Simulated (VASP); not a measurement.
# BaO (Fm-3m) in VASP: notebook, part 2 of 2

VASP 6.6.1.

### 4 Single point, PBE

This run uses another cell than the first one, of 21.65 Å³/atom.

Contents of INCAR:

```
ALGO     = Normal         # electronic algorithm
EDIFF    = 1E-6           # SCF threshold, eV
ENCUT    = 600            # plane-wave cutoff, eV
GGA      = PE             # functional
GGA_COMPAT= False        
ISIF     = 2              # what is computed and relaxed
ISMEAR   = 0              # smearing method
LASPH    = True           # aspherical terms in the spheres
LCHARG   = False          # write CHGCAR
LREAL    = False          # projectors in reciprocal space
LWAVE    = False          # write WAVECAR
NBANDS   = 15             # bands
NELM     = 120            # most SCF steps
PREC     = Accurate       # precision mode
SIGMA    = 0.02           # smearing width, eV
```

Contents of KPOINTS:

```
k-points
0
Gamma
  8 8 8
```

Contents of POSCAR:

```
BaO
1.0
    0.0000000000      2.7870116211      2.7870116211
    2.7870116211      0.0000000000      2.7870116211
    2.7870116211      2.7870116211      0.0000000000
Ba O
1 1
Direct
    0.0000000000      0.0000000000      0.0000000000
    0.5000000000      0.5000000000      0.5000000000
```

Potentials or basis: VASP PAW PBE potentials, release 64 (Ba_sv, O).

Run with:

```
$ cat potpaw_PBE.64/Ba_sv/POTCAR potpaw_PBE.64/O/POTCAR > POTCAR
$ mpirun -np 1 vasp_std > vasp.out
```

OUTCAR:

```text
EDIFF = 1E-6
   ENCUT = 600
   GGA = PE
   ISIF = 2
   ISMEAR = 0
   LASPH = True
   LREAL = False
   NELM = 120
   PREC = Accurate

 ion  position               nearest neighbor table
   1  0.000  0.000  0.000-   2 2.79   2 2.79   2 2.79   2 2.79   2 2.79   2 2.79
   2  0.500  0.500  0.500-   1 2.79   1 2.79   1 2.79   1 2.79   1 2.79   1 2.79

  LATTYP: Found a face centered cubic cell.
 ALAT       =     5.5740232422

  Lattice vectors:

 A1 = (   0.0000000000,   2.7870116211,   2.7870116211)
 A2 = (   2.7870116211,   0.0000000000,   2.7870116211)
 A3 = (   2.7870116211,   2.7870116211,   0.0000000000)

Analysis of symmetry for initial positions (statically):
=====================================================================
 Subroutine PRICEL returns:
 Original cell was already a primitive cell.

 Routine SETGRP: Setting up the symmetry group for a
 face centered cubic supercell.

 Subroutine GETGRP returns: Found 48 space group operations
 (whereof 48 operations were pure point group operations)
 out of a pool of 48 trial point group operations.

The static configuration has the point symmetry O_h .

Analysis of symmetry for dynamics (positions and initial velocities):
=====================================================================
 Subroutine PRICEL returns:
 Original cell was already a primitive cell.

 Routine SETGRP: Setting up the symmetry group for a
 face centered cubic supercell.

 Subroutine GETGRP returns: Found 48 space group operations
 (whereof 48 operations were pure point group operations)
 out of a pool of 48 trial point group operations.

The dynamic configuration has the point symmetry O_h .

 Subroutine INISYM returns: Found 48 space group operations
 (whereof 48 operations are pure point group operations),
 and found     1 'primitive' translations

----------------------------------------------------------------------------------------

                                     Primitive cell

  volume of cell :      43.2959

  direct lattice vectors                    reciprocal lattice vectors
     0.000000000  2.787011621  2.787011621    -0.179403629  0.179403629  0.179403629
     2.787011621  0.000000000  2.787011621     0.179403629 -0.179403629  0.179403629
     2.787011621  2.787011621  0.000000000     0.179403629  0.179403629 -0.179403629

  length of vectors
     3.941429633  3.941429633  3.941429633     0.310736201  0.310736201  0.310736201

  position of ions in fractional coordinates (direct lattice)
     0.000000000  0.000000000  0.000000000
     0.500000000  0.500000000  0.500000000

  ion indices of the primitive-cell ions
   primitive index   ion index
                 1           1
                 2           2

----------------------------------------------------------------------------------------

 KPOINTS: k-points

Automatic generation of k-mesh.
 Grid dimensions read from file:
 generate k-points for:    8    8    8

 Generating k-lattice:

  Cartesian coordinates                     Fractional coordinates (reciprocal lattice)
    -0.022425454  0.022425454  0.022425454     0.125000000  0.000000000  0.000000000
     0.022425454 -0.022425454  0.022425454     0.000000000  0.125000000  0.000000000
     0.022425454  0.022425454 -0.022425454     0.000000000  0.000000000  0.125000000

  Length of vectors
     0.038842025  0.038842025  0.038842025

  Shift w.r.t. Gamma in fractional coordinates (k-lattice)
     0.000000000  0.000000000  0.000000000

 Subroutine IBZKPT returns following result:
 ===========================================

 Found     29 irreducible k-points:

 Following reciprocal coordinates:
            Coordinates               Weight
  0.000000  0.000000  0.000000      1.000000
  0.125000  0.000000  0.000000      8.000000
  0.250000  0.000000  0.000000      8.000000
  0.375000  0.000000  0.000000      8.000000
  0.500000  0.000000  0.000000      4.000000
  0.125000  0.125000  0.000000      6.000000
[... 16 lines left out ...]
  0.500000  0.250000  0.125000     48.000000
 -0.375000  0.250000  0.125000     24.000000
 [... further k-points ...]
   k-points           NKPTS =     29   k-points in BZ     NKDIM =     29   number of bands    NBANDS=     15
   number of dos      NEDOS =    301   number of ions     NIONS =      2
   total plane-waves  NPLWV =  32768
   dimension x,y,z NGX =    32 NGY =   32 NGZ =   32
   dimension x,y,z NGXF=    64 NGYF=   64 NGZF=   64
   ions per type =               1   1
   NGX,Y,Z   is equivalent  to a cutoff of  13.50, 13.50, 13.50 a.u.
   NGXF,Y,Z  is equivalent  to a cutoff of  26.99, 26.99, 26.99 a.u.
 SYSTEM =  unknown system
   PREC   = accura    normal or accurate (medium, high low for compatibility)
   ISTART =      0    job   : 0-new  1-cont  2-samecut
   ICHARG =      2    charge: 1-file 2-atom 10-const
   ISPIN  =      1    spin polarized calculation?
   LNONCOLLINEAR =      F non collinear calculations
   LSORBIT =      F    spin-orbit coupling
   LASPH  =      T    aspherical Exc in radial PAW
   ENCUT  =  600.0 eV  44.10 Ry    6.64 a.u.   7.87  7.87  7.87*2*pi/ulx,y,z
   NELM   =    120;   NELMIN=  2; NELMDL= -5     # of ELM steps
   EDIFF  = 0.1E-05   stopping-criterion for ELM
   LREAL  =      F    real-space projection
   EDIFFG = 0.1E-04   stopping-criterion for IOM
   NSW    =      0    number of steps for IOM
   IBRION =     -1    ionic relax: 0-MD 1-quasi-New 2-CG
   NFREE  =      0    steps in history (QN), initial steepest desc. (CG)
   ISIF   =      2    stress and relaxation
   ISYM   =      2    0-nonsym 1-usesym 2-fastsym
   POTIM  = 0.5000    time-step for ionic-motion
   TEBEG  =    0.0;   TEEND  =   0.0 temperature during run
   PSTRESS=    0.0 pullay stress
   NELECT =      16.0000    total number of electrons
   NUPDOWN=      -1.0000    fix difference up-down
   EMIN   =  10.00;   EMAX   =-10.00  energy-range for DOS
   EFERMI =   0.00;   METHOD = LEGACY
   ISMEAR =     0;   SIGMA  =   0.02  broadening in eV -4-tet -1-fermi 0-gaus
   EFERMI_NEDOS =   21; number of points for ismear=-14 and -15
   IALGO  =     38    algorithm
   IMIX   =      4    mixing-type and parameters
     AMIX     =   0.40;   BMIX     =  1.00
     AMIX_MAG =   1.60;   BMIX_MAG =  1.00
  volume/ion in A,a.u.               =      21.65       146.09
  Fermi-wavevector in a.u.,A,eV,Ry     =   1.174806  2.220061 18.778332  1.380168
  Thomas-Fermi vector in A             =   2.311197
   LORBIT       =      0    0 simple, 1 ext, 2 COOP (PROOUT), +10 PAW based schemes
   GGA     = PE    functional components
   LHFCALC =     F    Hartree Fock is set to
   AEXX    =    0.0000 exact exchange contribution
   IVDW    =     0    specifies the selected vdW correction
   LEPSILON=     F    determine dielectric tensor
   LRPA    =     F    only Hartree local field effects (RPA)
 non-spin polarized calculation
 Gauss-broadening in eV      SIGMA  =   0.02
  energy-cutoff  :      600.00
  volume of cell :       43.30
 maximum number of plane-waves:      1459
   NGX = 15   NGY = 15   NGZ = 15

 number of electron      16.0000002 magnetization

 Free energy of the ion-electron system (eV)
  ---------------------------------------------------
  ext. energy  EPLUGINS =         0.00000000
  ---------------------------------------------------
  free energy    TOTEN  =       -11.80658559 eV

  energy without entropy =      -11.80658559  energy(sigma->0) =      -11.80658559

 E-fermi :   1.9016     XC(G=0):  -9.5326

 val. band max:        1.7448539057   @ k =   0.5000   0.5000   0.0000
 cond. band min:       3.7829233869   @ k =   0.5000   0.5000   0.0000
 fundamental gap:      2.0380694811
 Fermi energy:         1.9015728134

 k-point     1 :       0.0000    0.0000    0.0000
  band No.  band energies     occupation
      1     -24.1669      2.00000
      2     -13.2159      2.00000
      3      -8.7152      2.00000
      4      -8.7152      2.00000
      5      -8.7152      2.00000
      6       1.4513      2.00000
      7       1.4513      2.00000
      8       1.4513      2.00000
      9       5.2115      0.00000
     10       6.4386      0.00000
     11       6.4386      0.00000
     12       6.4386      0.00000
     13       8.6572      0.00000
     14       8.6572      0.00000
     15      11.7053      0.00000
[... 397 lines left out ...]
 k-point    24 :      -0.3750    0.2500    0.1250
  band No.  band energies     occupation
      1     -23.8966      2.00000
      2     -13.7375      2.00000
      3      -9.3048      2.00000
      4      -9.3019      2.00000
      5      -8.8238      2.00000
      6       0.2821      2.00000
      7       0.8636      2.00000
      8       0.9325      2.00000
      9       6.5844      0.00000
     10       7.1840      0.00000
     11       9.4853      0.00000
     12       9.5362      0.00000
     13      11.6847      0.00000
     14      13.3702      0.00000
     15      13.7190      0.00000

 [... further k-points ...]
[... 5 lines left out ...]
  --------------------------------------------------------------------------------------
  -------------------------------------------------------------------------------------
  Total        0.4054216      0.4054216      0.4054216      0.0000000      0.0000000      0.0000000
  in kB       15.0027585     15.0027585     15.0027585      0.0000000      0.0000000      0.0000000
  external PRESSURE =      15.0027585 kB  Pullay stress =       0.0000000 kB

 VOLUME and BASIS-vectors are now :
 -----------------------------------------------------------------------------
  energy-cutoff  :      600.00
  volume of cell :       43.30
      direct lattice vectors                 reciprocal lattice vectors
     0.000000000  2.787011621  2.787011621    -0.179403629  0.179403629  0.179403629
     2.787011621  0.000000000  2.787011621     0.179403629 -0.179403629  0.179403629
     2.787011621  2.787011621  0.000000000     0.179403629  0.179403629 -0.179403629

 POSITION                                       TOTAL-FORCE (eV/Angst)
 -----------------------------------------------------------------------------------
      0.00000      0.00000      0.00000         0.000000      0.000000      0.000000
      2.78701      2.78701      2.78701         0.000000     -0.000000      0.000000
 -----------------------------------------------------------------------------------
    total drift:                                0.000000     -0.000000      0.000000

  FREE ENERGIE OF THE ION-ELECTRON SYSTEM (eV)
  ---------------------------------------------------
  free  energy   TOTEN  =       -11.8065855923 eV

  energy  without entropy=      -11.8065855923  energy(sigma->0) =      -11.80658559
```

Run time: 18 s. Hardware: 1 thread of Intel Xeon Platinum 8259CL at 2.50GHz (Skylake/Cascade Lake), shared host; peak memory 0.18 GiB.

Results:

- Free energy: -11.8066 eV
- Pressure: 1.5 GPa
- Band gap on the k mesh: 2.04 eV

Caveat: spin-orbit coupling is left out, which moves the levels of the heavy elements.
